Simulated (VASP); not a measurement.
Here is a VASP 6.6.1 calculation.

POSCAR

```
Pt
1.0
    0.0000000000      1.9139322800      1.9139322800
    1.9139322800      0.0000000000      1.9139322800
    1.9139322800      1.9139322800      0.0000000000
Pt
1
Direct
    0.0000000000      0.0000000000      0.0000000000
```

Contents of INCAR.step1:

```
SYSTEM = Pt
ALGO     = Normal         ! electronic algorithm
EDIFF    = 1E-5           ! SCF threshold, eV
ENCUT    = 550            ! plane-wave cutoff, eV
GGA      = PE             ! functional
GGA_COMPAT= .False.      
ISMEAR   = -1             ! smearing method
LASPH    = .True.         ! aspherical terms in the spheres
LCHARG   = .False.        ! write CHGCAR
LREAL    = .False.        ! projectors in reciprocal space
LWAVE    = .True.         ! write WAVECAR
NBANDS   = 11             ! bands
NELM     = 120            ! most SCF steps
PREC     = Accurate       ! precision mode
SIGMA    = 0.05           ! smearing width, eV
```

INCAR.step2

```
SYSTEM = Pt
ALGO     = Normal         ! electronic algorithm
EDIFF    = 1E-6           ! SCF threshold, eV
ENCUT    = 550            ! plane-wave cutoff, eV
GGA_COMPAT= .False.      
ISIF     = 2              ! what is computed and relaxed
ISMEAR   = -1             ! smearing method
ISTART   = 1            
LASPH    = .True.         ! aspherical terms in the spheres
LCHARG   = .False.        ! write CHGCAR
LMIXTAU  = .True.       
LREAL    = .False.        ! projectors in reciprocal space
LWAVE    = .False.        ! write WAVECAR
METAGGA  = R2SCAN         ! meta-GGA
NBANDS   = 11             ! bands
NELM     = 120            ! most SCF steps
PREC     = Accurate       ! precision mode
SIGMA    = 0.05           ! smearing width, eV
```

The input KPOINTS:

```
k-points
0
Gamma
  10 10 10
  0 0 0
```

Potentials or basis: VASP PAW PBE potentials, release 64 (Pt).

Command:

```console
$ cat potpaw_PBE.64/Pt/POTCAR > POTCAR
$ cp INCAR.step1 INCAR
$ mpirun -np 1 vasp_std > vasp.out
$ cp INCAR.step2 INCAR
$ mpirun -np 1 vasp_std > vasp.out
```

(1) Estimate the pressure.

(2) What does it give for the band gap on the k mesh?

## Answers

(1) 31.3 GPa.

(2) zero (bands 5 and 6 overlap by 2.66 eV).

Caveat: the cell stands under pressure; the PAW data sets were made with another functional, which shifts forces and pressure a little; spin-orbit coupling is left out, which moves the levels of the heavy elements.

Cost: the r2SCAN single point behind this took 56 s of wall time on one MPI rank of Intel Xeon 8259CL. The host was shared with other jobs.
